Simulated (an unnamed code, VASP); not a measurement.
**One calculation of Al, two programs**

```xyz
1
Lattice="0.0000 2.0248 2.0248 2.0248 0.0000 2.0248 2.0248 2.0248 0.0000" Properties=species:S:1:pos:R:3 pbc="T T T"
Al    0.0000    0.0000    0.0000
```

Alike in both runs: task relaxation of cell and atoms; functional LDA; k mesh 16 × 16 × 16; occupations fermi-dirac, width 0.05 eV; no spin polarisation.

|  | VASP | unnamed code |
| --- | --- | --- |
| version | VASP 6.6.1 | unnamed code |
| potentials or method | VASP PAW LDA potentials, release 64 (Al), cutoff 600 eV | plane-wave PAW DFT |
| valence electrons in the cell | 3 | 3 |

|  | VASP | unnamed code | unnamed code less VASP |
| --- | --- | --- | --- |
| relaxed volume (Å³/atom) | 15.81 | 15.80 | -0.014 |
| relaxed cell length with the largest relative difference (Å) | 2.817 | 2.817 | -0.0008 |

LDA's correlation is that of Perdew and Zunger in VASP and of Perdew and Wang (1992) in the unnamed code.

Time and hardware:

|  | VASP | unnamed code |
| --- | --- | --- |
| wall time | not given | 1.7 s |
| run on | 1 core | 2 threads |
| processor | Intel Xeon 6975P-C | AMD EPYC 7R13 (Zen 3) |
| launch command | `mpirun -np 1 vasp_std > vasp.out` | `dft run input.yaml --threads 2 --pin off --max-ram 20725MiB --backend cpu --events-out ev --progress --plain --runs-dir out` |

Each run was timed once on a shared host, so it is rough. The unnamed code's time covers its whole relaxation, of 5 steps. The unnamed code was a development build.
